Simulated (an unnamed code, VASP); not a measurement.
## Fe in VASP and in the unnamed code

```
Fe
1.0
     4.00414    0.00000    0.00000
    -2.00207    3.46769    0.00000
     0.00000    0.00000   18.45200
Fe
4
Direct
  0.00000 0.00000 0.43892
  0.33333 0.66667 0.48940
  0.66667 0.33333 0.51060
  0.00000 0.00000 0.56108
```

Alike in both runs: functional PBE; k mesh 11 × 11 × 1; occupations fermi-dirac, width 0.1 eV; collinear spin.

The unnamed code relaxed the structure, and its values are those at the end. VASP's run is a single point on that final structure, the one shown.

|  | VASP | unnamed code |
| --- | --- | --- |
| version | VASP 6.6.1 | unnamed code |
| potentials or method | VASP PAW PBE potentials, release 64 (Fe), cutoff 520 eV | all-electron LAPW, scalar-relativistic |

```tsv
	VASP	unnamed code	unnamed code less VASP
rms of the force components (eV/Å)	0.017	0.003	-0.0142
net moment per atom (μB)	2.70	2.69	-0.005
size of the moment on the site where the two differ most (μB)	2.91	2.90	-0.006
```

Site moments also hang on the region over which each program counts them. The unnamed code ran all-electron here, and VASP with PAW potentials.

Time and hardware:

|  | VASP | unnamed code |
| --- | --- | --- |
| wall time | not given | 208 s |
| run on | 1 core | 2 threads |
| processor | Intel Xeon 6975P-C | Intel Xeon 6975P-C (Granite Rapids) |
| launch command | `mpirun -np 1 vasp_std > vasp.out` | `dft run input.yaml --threads 2 --pin off --max-ram 6144MiB --backend cpu --events-out ev --progress --plain --runs-dir out` |

Each run was timed once on a host shared with other jobs, which can slow it. The unnamed code's time covers its whole relaxation, of 2 steps. The unnamed code was a development build. These times show the scale of the cost.
